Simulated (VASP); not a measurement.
System: RuICl, a slab with vacuum.

```
Ru Cl I
1.0
     3.69625    0.00000    0.00000
    -1.84813    3.20105    0.00000
     0.00000    0.00000   30.70228
Ru Cl I
1 1 1
Direct
  0.33333 0.66667 0.28869
  0.66667 0.33333 0.34602
  0.66667 0.33333 0.24471
```

Base run:

```yaml
Program: VASP 6.6.1
Functional: r2SCAN
Potentials_or_basis: VASP PAW PBE potentials, release 64 (Ru_pv, Cl, I)
Cutoff: 520 eV
k_mesh: 12 × 12 × 1
Occupations: gaussian, width 0.01 eV
Spin: no spin polarisation
```

Its results: band gap on the k mesh 0.86 eV (least direct gap 0.99 eV); largest force 0.034 eV/Å.

Question: The run is repeated on the same cell with these changes: functional from r2SCAN to PBE; further incar settings from ALGO = Normal; EDIFF = 1e-07; NBANDS = 21 to ALGO = Normal; EDIFF = 1e-06; NBANDS = 21. What comes out?

Answer: Band gap on the k mesh 0.62 eV (least direct gap 0.78 eV); largest force 0.081 eV/Å.

Caveats: spin-orbit coupling is left out, which moves the levels of the heavy elements; the PAW data sets were made with another functional, which shifts forces and pressure a little (at least some runs).

A k mesh can miss the band edges.

Wall time of the runs with 3 atoms in the input: PBE single point, 3.9 min; r2SCAN single point, 17 min. They ran on one MPI rank of Intel Xeon Platinum 8559C (Emerald Rapids). Launch command: `mpirun -np 1 vasp_std > vasp.out`. This isn't a like-for-like benchmark. The hosts were shared, so the times are rough.
